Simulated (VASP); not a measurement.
# Al (P6/mmm) in VASP: a series of runs

Runs on Al. Level: r2SCAN. Tasks: single point.

Program: VASP 6.6.1. These are calculated values, not measurements. Logs are shortened: lines on timing, memory, paths and dates and some standing lists are left out, and cuts for length are marked.

### 1 The cell of the first run

It takes space group P6/mmm (No. 191, hexagonal). The conventional cell has a = 4.517 Å, b = 4.517 Å, c = 2.801 Å, α = 90.00°, β = 90.00°, γ = 120.00°. Within 3.7 Å of Al (site symmetry 6/mmm) lie 14 Al at 2.80 to 2.96 Å. Within 3.4 Å of Al (site symmetry -6m2) lie 11 Al at 2.61 to 2.96 Å.

This isn't the form of Al at room conditions, which is fcc.

### 2 Single point, r2SCAN (16.50 Å³/atom)

Contents of POSCAR:

```
Al
1.0
    4.5169641197      0.0000000000      0.0000000000
   -2.2584820599      3.9118056756      0.0000000000
    0.0000000000      0.0000000000      2.8013412270
Al
3
Direct
    1.0000000000      1.0000000000      0.0000000000
    0.3333333333      0.6666666667      0.5000000000
    0.6666666667      0.3333333333      0.5000000000
```

Contents of INCAR.step1:

```
ALGO = Normal
EDIFF = 1E-4
ENCUT = 520
GGA = PE
ISMEAR = -1
LASPH = T
LCHARG = F
LREAL = F
LWAVE = T
NBANDS = 12
NELM = 100
PREC = Accurate
SIGMA = 0.1
```

Contents of INCAR.step2:

```
ALGO = Normal
EDIFF = 1E-6
ENCUT = 520
ISIF = 2
ISMEAR = -1
ISTART = 1
LASPH = T
LCHARG = T
LELF = T
LMIXTAU = T
LREAL = F
LVHAR = T
LWAVE = F
METAGGA = R2SCAN
NBANDS = 12
NELM = 100
PREC = Accurate
SIGMA = 0.1
```

Contents of KPOINTS:

```
k-points
0
Gamma
  9 9 13
```

Potentials or basis: VASP PAW PBE potentials, release 64 (Al).

The run is started by

```console
cat potpaw_PBE.64/Al/POTCAR > POTCAR
cp INCAR.step1 INCAR
mpirun -np 1 vasp_std > vasp.out
cp INCAR.step2 INCAR
mpirun -np 1 vasp_std > vasp.out
```

OUTCAR:

```text
EDIFF = 1E-6
   ENCUT = 520
   ISIF = 2
   ISMEAR = -1
   ISTART = 1
   LASPH = T
   LREAL = F
   METAGGA = R2SCAN
   NELM = 100
   PREC = Accurate

 ion  position               nearest neighbor table
   1  0.000  0.000  0.000-   2 2.96   3 2.96   2 2.96   3 2.96   2 2.96   2 2.96   3 2.96   3 2.96
                             3 2.96   3 2.96   2 2.96   2 2.96
   2  0.333  0.667  0.500-   3 2.61   3 2.61   3 2.61   1 2.96   1 2.96   1 2.96   1 2.96   1 2.96
                             1 2.96
   3  0.667  0.333  0.500-   2 2.61   2 2.61   2 2.61   1 2.96   1 2.96   1 2.96   1 2.96   1 2.96
                             1 2.96

  LATTYP: Found a hexagonal cell.
 ALAT       =     4.5169641197
 C/A-ratio  =     0.6201823067

  Lattice vectors:

 A1 = (   4.5169641197,   0.0000000000,   0.0000000000)
 A2 = (  -2.2584820599,   3.9118056756,   0.0000000000)
 A3 = (   0.0000000000,   0.0000000000,   2.8013412270)

Analysis of symmetry for initial positions (statically):
=====================================================================
 Subroutine PRICEL returns:
 Original cell was already a primitive cell.

 Routine SETGRP: Setting up the symmetry group for a
 hexagonal supercell.

 Subroutine GETGRP returns: Found 24 space group operations
 (whereof 24 operations were pure point group operations)
 out of a pool of 24 trial point group operations.

The static configuration has the point symmetry D_6h.

Analysis of symmetry for dynamics (positions and initial velocities):
=====================================================================
 Subroutine PRICEL returns:
 Original cell was already a primitive cell.

 Routine SETGRP: Setting up the symmetry group for a
 hexagonal supercell.

 Subroutine GETGRP returns: Found 24 space group operations
 (whereof 24 operations were pure point group operations)
 out of a pool of 24 trial point group operations.

The dynamic configuration has the point symmetry D_6h.

 Subroutine INISYM returns: Found 24 space group operations
 (whereof 24 operations are pure point group operations),
 and found     1 'primitive' translations

----------------------------------------------------------------------------------------

                                     Primitive cell

  volume of cell :      49.4983

  direct lattice vectors                    reciprocal lattice vectors
     4.516964120  0.000000000  0.000000000     0.221387634  0.127818210  0.000000000
    -2.258482060  3.911805676  0.000000000     0.000000000  0.255636420  0.000000000
     0.000000000  0.000000000  2.801341227     0.000000000  0.000000000  0.356971864

  length of vectors
     4.516964120  4.516964120  2.801341227     0.255636420  0.255636420  0.356971864

  position of ions in fractional coordinates (direct lattice)
     0.000000000  0.000000000  0.000000000
     0.333333333  0.666666667  0.500000000
     0.666666667  0.333333333  0.500000000

  ion indices of the primitive-cell ions
   primitive index   ion index
                 1           1
                 2           2
                 3           3

----------------------------------------------------------------------------------------

 KPOINTS: k-points

Automatic generation of k-mesh.
 Grid dimensions read from file:
 generate k-points for:    9    9   13

 Generating k-lattice:

  Cartesian coordinates                     Fractional coordinates (reciprocal lattice)
     0.024598626  0.014202023  0.000000000     0.111111111 -0.000000000  0.000000000
     0.000000000  0.028404047  0.000000000     0.000000000  0.111111111  0.000000000
     0.000000000  0.000000000  0.027459374     0.000000000  0.000000000  0.076923077

  Length of vectors
     0.028404047  0.028404047  0.027459374

  Shift w.r.t. Gamma in fractional coordinates (k-lattice)
     0.000000000  0.000000000  0.000000000

 Subroutine IBZKPT returns following result:
 ===========================================

 Found     84 irreducible k-points:

 Following reciprocal coordinates:
            Coordinates               Weight
  0.000000  0.000000  0.000000      1.000000
  0.111111 -0.000000  0.000000      6.000000
  0.222222 -0.000000  0.000000      6.000000
  0.333333 -0.000000  0.000000      6.000000
  0.444444 -0.000000  0.000000      6.000000
  0.111111  0.111111  0.000000      6.000000
[... 16 lines left out ...]
  0.333333  0.222222  0.076923     24.000000
  0.333333  0.333333  0.076923      4.000000
 [... further k-points ...]
   k-points           NKPTS =     84   k-points in BZ     NKDIM =     84   number of bands    NBANDS=     12
   number of dos      NEDOS =    301   number of ions     NIONS =      3
   total plane-waves  NPLWV =  31104
   dimension x,y,z NGX =    36 NGY =   36 NGZ =   24
   dimension x,y,z NGXF=    72 NGYF=   72 NGZF=   48
   ions per type =               3
   NGX,Y,Z   is equivalent  to a cutoff of  13.25, 13.25, 14.24 a.u.
   NGXF,Y,Z  is equivalent  to a cutoff of  26.50, 26.50, 28.49 a.u.
 SYSTEM =  unknown system
   PREC   = accura    normal or accurate (medium, high low for compatibility)
   ISTART =      1    job   : 0-new  1-cont  2-samecut
   ICHARG =      0    charge: 1-file 2-atom 10-const
   ISPIN  =      1    spin polarized calculation?
   LNONCOLLINEAR =      F non collinear calculations
   LSORBIT =      F    spin-orbit coupling
   LASPH  =      T    aspherical Exc in radial PAW
   ENCUT  =  520.0 eV  38.22 Ry    6.18 a.u.   8.40  8.40  5.21*2*pi/ulx,y,z
   NELM   =    100;   NELMIN=  2; NELMDL=  0     # of ELM steps
   EDIFF  = 0.1E-05   stopping-criterion for ELM
   LREAL  =      F    real-space projection
   EDIFFG = 0.1E-04   stopping-criterion for IOM
   NSW    =      0    number of steps for IOM
   IBRION =     -1    ionic relax: 0-MD 1-quasi-New 2-CG
   NFREE  =      0    steps in history (QN), initial steepest desc. (CG)
   ISIF   =      2    stress and relaxation
   ISYM   =      2    0-nonsym 1-usesym 2-fastsym
   POTIM  = 0.5000    time-step for ionic-motion
   TEBEG  =    0.0;   TEEND  =   0.0 temperature during run
   PSTRESS=    0.0 pullay stress
   NELECT =       9.0000    total number of electrons
   NUPDOWN=      -1.0000    fix difference up-down
   EMIN   =  10.00;   EMAX   =-10.00  energy-range for DOS
   EFERMI =   0.00;   METHOD = LEGACY
   ISMEAR =    -1;   SIGMA  =   0.10  broadening in eV -4-tet -1-fermi 0-gaus
   EFERMI_NEDOS =   21; number of points for ismear=-14 and -15
   IALGO  =     38    algorithm
   IMIX   =      4    mixing-type and parameters
     AMIX     =   0.40;   BMIX     =  1.00
     AMIX_MAG =   1.60;   BMIX_MAG =  1.00
  volume/ion in A,a.u.               =      16.50       111.34
  Fermi-wavevector in a.u.,A,eV,Ry     =   0.927454  1.752634 11.703335  0.860171
  Thomas-Fermi vector in A             =   2.053525
   LORBIT       =      0    0 simple, 1 ext, 2 COOP (PROOUT), +10 PAW based schemes
   METAGGA = R2SCAN    functional components
   LHFCALC =     F    Hartree Fock is set to
   AEXX    =    0.0000 exact exchange contribution
   IVDW    =     0    specifies the selected vdW correction
   LEPSILON=     F    determine dielectric tensor
   LRPA    =     F    only Hartree local field effects (RPA)
 non-spin polarized calculation
  energy-cutoff  :      520.00
  volume of cell :       49.50
 maximum number of plane-waves:      1355
 NGX is ok and might be reduce to    36
   NGX = 17   NGY = 17   NGZ = 11

 number of electron       9.0000000 magnetization

 Free energy of the ion-electron system (eV)
  ---------------------------------------------------
  ext. energy  EPLUGINS =         0.00000000
  ---------------------------------------------------
  free energy    TOTEN  =       -19.79422534 eV

  energy without entropy =      -19.75312203  energy(sigma->0) =      -19.77367369

 E-fermi :   8.0196     XC(G=0): -10.9172

 val. band max:        7.9781951667   @ k =   0.4444   0.1111   0.3077
 cond. band min:       8.0366011109   @ k =   0.3333   0.2222   0.3846
 fundamental gap:      0.0584059442
 Fermi energy:         8.0196184558

 k-point     1 :       0.0000    0.0000    0.0000
  band No.  band energies     occupation
      1      -3.8422      2.00000
      2       5.6707      2.00000
      3       5.6707      2.00000
      4       5.7775      2.00000
      5       5.7775      2.00000
      6       7.0433      1.99988
      7       7.1801      1.99955
      8      14.8506      0.00000
      9      15.8290      0.00000
     10      22.6253      0.00000
     11      22.8424      0.00000
     12      22.8424      0.00000

 k-point     2 :       0.1111   -0.0000    0.0000
  band No.  band energies     occupation
      1      -3.7151      2.00000
      2       4.0263      2.00000
      3       4.7761      2.00000
      4       5.5196      2.00000
      5       6.9094      1.99997
      6       7.9613      1.28347
      7       8.5969      0.00620
      8      14.9581      0.00000
      9      15.9209      0.00000
     10      21.2454      0.00000
     11      21.3801      0.00000
     12      21.7772      0.00000

 k-point     3 :       0.2222   -0.0000    0.0000
  band No.  band energies     occupation
      1      -3.3345      2.00000
      2       2.2461      2.00000
      3       4.0673      2.00000
      4       4.8530      2.00000
      5       8.3296      0.08624
      6       9.3248      0.00000
      7      10.9668      0.00000
      8      15.2809      0.00000
      9      16.1500      0.00000
     10      18.7882      0.00000
     11      19.3403      0.00000
     12      20.1509      0.00000
[... 286 lines left out ...]
 k-point    23 :       0.3333    0.2222    0.0769
  band No.  band energies     occupation
      1      -1.3301      2.00000
      2      -0.2106      2.00000
      3       0.8978      2.00000
      4       7.4783      1.99112
      5       9.5878      0.00000
      6      11.6672      0.00000
      7      14.6170      0.00000
      8      15.0935      0.00000
      9      15.7507      0.00000
     10      16.8472      0.00000
     11      17.4761      0.00000
     12      18.2857      0.00000

 k-point    24 :       0.3333    0.3333    0.0769
  band No.  band energies     occupation
      1      -0.3634      2.00000
      2      -0.3201      2.00000
      3      -0.3201      2.00000
      4       9.3294      0.00000
      5       9.5512      0.00000
      6       9.5512      0.00000
      7      15.2998      0.00000
      8      15.2999      0.00000
      9      15.5767      0.00000
     10      18.5213      0.00000
     11      18.5213      0.00000
     12      18.7733      0.00000

 [... further k-points ...]

------------------------ aborting loop because EDIFF is reached ----------------------------------------

  FORCE on cell =-STRESS in cart. coord.  units (eV):
  Direction    XX          YY          ZZ          XY          YZ          ZX
  --------------------------------------------------------------------------------------
  -------------------------------------------------------------------------------------
  Total        0.1939726      0.1939726     -0.7444121     -0.0000000      0.0000000      0.0000000
  in kB        6.2785748      6.2785748    -24.0953966     -0.0000000      0.0000000      0.0000000
  external PRESSURE =      -3.8460823 kB  Pullay stress =       0.0000000 kB

 VOLUME and BASIS-vectors are now :
 -----------------------------------------------------------------------------
  energy-cutoff  :      520.00
  volume of cell :       49.50
      direct lattice vectors                 reciprocal lattice vectors
     4.516964120  0.000000000  0.000000000     0.221387634  0.127818210  0.000000000
    -2.258482060  3.911805676  0.000000000     0.000000000  0.255636420  0.000000000
     0.000000000  0.000000000  2.801341227     0.000000000  0.000000000  0.356971864

 POSITION                                       TOTAL-FORCE (eV/Angst)
 -----------------------------------------------------------------------------------
      0.00000      0.00000      0.00000         0.000000      0.000000      0.000000
     -0.00000      2.60787      1.40067        -0.000000      0.000000      0.000000
      2.25848      1.30394      1.40067         0.000000     -0.000000     -0.000000
 -----------------------------------------------------------------------------------
    total drift:                               -0.000000     -0.000000     -0.000000

  FREE ENERGIE OF THE ION-ELECTRON SYSTEM (eV)
  ---------------------------------------------------
  free  energy   TOTEN  =       -19.7942253422 eV

  energy  without entropy=      -19.7531220310  energy(sigma->0) =      -19.77367369
```

Run time: 2.7 min. Hardware: 1 thread of Intel Xeon 8259CL, shared host; peak memory 0.19 GiB.

Results:

| Item | Value |
| --- | --- |
| Free energy | -19.7942 eV |
| Pressure | -0.4 GPa |
| Band gap on the k mesh | zero (an odd number of electrons rules out a gap without spin polarisation) |

Caveat: the PAW data sets were made with another functional, which shifts forces and pressure a little.

### 3 Single point, r2SCAN (17.16 Å³/atom)

This run uses another cell than the first one, of 17.16 Å³/atom.

Contents of POSCAR:

```
Al
1.0
    4.5764046746      0.0000000000      0.0000000000
   -2.2882023373      3.9632827062      0.0000000000
    0.0000000000      0.0000000000      2.8382052075
Al
3
Direct
    1.0000000000      1.0000000000      0.0000000000
    0.3333333333      0.6666666667      0.5000000000
    0.6666666667      0.3333333333      0.5000000000
```

Contents of INCAR.step1:

```
SYSTEM = Al
ALGO     = Normal         ! electronic algorithm
EDIFF    = 1E-4           ! SCF threshold, eV
ENCUT    = 520            ! plane-wave cutoff, eV
GGA      = PE             ! functional
ISMEAR   = -1             ! smearing method
LASPH    = .TRUE.         ! aspherical terms in the spheres
LCHARG   = .FALSE.        ! write CHGCAR
LREAL    = .FALSE.        ! projectors in reciprocal space
LWAVE    = .TRUE.         ! write WAVECAR
NBANDS   = 12             ! bands
NELM     = 60             ! most SCF steps
PREC     = Accurate       ! precision mode
SIGMA    = 0.1            ! smearing width, eV
```

Contents of INCAR.step2:

```
SYSTEM = Al
ALGO     = Normal         ! electronic algorithm
EDIFF    = 1E-6           ! SCF threshold, eV
ENCUT    = 520            ! plane-wave cutoff, eV
ISIF     = 2              ! what is computed and relaxed
ISMEAR   = -1             ! smearing method
ISTART   = 1            
LASPH    = .TRUE.         ! aspherical terms in the spheres
LCHARG   = .FALSE.        ! write CHGCAR
LMIXTAU  = .TRUE.       
LREAL    = .FALSE.        ! projectors in reciprocal space
LWAVE    = .FALSE.        ! write WAVECAR
METAGGA  = R2SCAN         ! meta-GGA
NBANDS   = 12             ! bands
NELM     = 60             ! most SCF steps
PREC     = Accurate       ! precision mode
SIGMA    = 0.1            ! smearing width, eV
```

Contents of KPOINTS:

```
k-points
0
G
  9 9 13
  0 0 0
```

Potentials or basis: VASP PAW PBE potentials, release 64 (Al).

The run is started by

```console
cat potpaw_PBE.64/Al/POTCAR > POTCAR
cp INCAR.step1 INCAR
mpirun -np 1 vasp_std > vasp.out
cp INCAR.step2 INCAR
mpirun -np 1 vasp_std > vasp.out
```

OUTCAR:

```text
SYSTEM = Al
   EDIFF = 1E-6
   ENCUT = 520
   ISIF = 2
   ISMEAR = -1
   ISTART = 1
   LASPH = .TRUE.
   LREAL = .FALSE.
   METAGGA = R2SCAN
   NELM = 60
   PREC = Accurate

 ion  position               nearest neighbor table
   1  0.000  0.000  0.000-   2 3.00   3 3.00   2 3.00   3 3.00   2 3.00   2 3.00   3 3.00   3 3.00
                             3 3.00   3 3.00   2 3.00   2 3.00
   2  0.333  0.667  0.500-   3 2.64   3 2.64   3 2.64   1 3.00   1 3.00   1 3.00   1 3.00   1 3.00
                             1 3.00
   3  0.667  0.333  0.500-   2 2.64   2 2.64   2 2.64   1 3.00   1 3.00   1 3.00   1 3.00   1 3.00
                             1 3.00

  LATTYP: Found a hexagonal cell.
[... 558 lines left out ...]
  --------------------------------------------------------------------------------------
  -------------------------------------------------------------------------------------
  Total       -0.7643063     -0.7643063     -1.6115878      0.0000000      0.0000000      0.0000000
  in kB      -23.7878268    -23.7878268    -50.1581233      0.0000000      0.0000000      0.0000000
  external PRESSURE =     -32.5779256 kB  Pullay stress =       0.0000000 kB

 VOLUME and BASIS-vectors are now :
 -----------------------------------------------------------------------------
  energy-cutoff  :      520.00
  volume of cell :       51.48
      direct lattice vectors                 reciprocal lattice vectors
     4.576404675  0.000000000  0.000000000     0.218512145  0.126158046  0.000000000
    -2.288202337  3.963282706  0.000000000     0.000000000  0.252316091  0.000000000
     0.000000000  0.000000000  2.838205208     0.000000000  0.000000000  0.352335341

 POSITION                                       TOTAL-FORCE (eV/Angst)
 -----------------------------------------------------------------------------------
      0.00000      0.00000      0.00000         0.000000      0.000000      0.000000
     -0.00000      2.64219      1.41910        -0.000000     -0.000000      0.000000
      2.28820      1.32109      1.41910        -0.000000      0.000000     -0.000000
 -----------------------------------------------------------------------------------
    total drift:                               -0.000000     -0.000000     -0.000000

  FREE ENERGIE OF THE ION-ELECTRON SYSTEM (eV)
  ---------------------------------------------------
  free  energy   TOTEN  =       -19.7708929269 eV

  energy  without entropy=      -19.7276523613  energy(sigma->0) =      -19.74927264
```

OUTCAR.step1:

```text
SYSTEM = Al
   EDIFF = 1E-4
   ENCUT = 520
   GGA = PE
   ISMEAR = -1
   LASPH = .TRUE.
   LREAL = .FALSE.
   NELM = 60
[... 586 lines left out ...]
      0.00000      0.00000      0.00000        -0.000000      0.000000      0.000000
     -0.00000      2.64219      1.41910        -0.000000     -0.000000      0.000000
      2.28820      1.32109      1.41910         0.000000      0.000000     -0.000000
 -----------------------------------------------------------------------------------
    total drift:                               -0.000000      0.000000     -0.000000

  FREE ENERGIE OF THE ION-ELECTRON SYSTEM (eV)
  ---------------------------------------------------
  free  energy   TOTEN  =       -10.9002996125 eV

  energy  without entropy=      -10.8521851580  energy(sigma->0) =      -10.87624239
```

Run time: 2.4 min. Hardware: 1 thread of Intel Xeon 8259CL, shared host; peak memory 0.19 GiB.

What came out:

```
Free energy            : -19.7709 eV
Pressure               : -3.3 GPa
Band gap on the k mesh : zero (an odd number of electrons rules out a gap without spin polarisation)
```

Levels at points of the mesh, in eV from the Fermi level:
| k point | band 1 | band 2 | band 3 | band 4 | band 5 | band 6 | band 7 | band 8 |
| --- | --- | --- | --- | --- | --- | --- | --- | --- |
| (0.00, 0.00, 0.00) | -11.58 | -2.24 | -2.24 | -2.14 | -2.14 | -1.06 | -0.93 | 6.63 |

Caveat: the cell stands under tension; the PAW data sets were made with another functional, which shifts forces and pressure a little.

The gap in the log of VASP goes by the Fermi energy; the results here count the filled bands.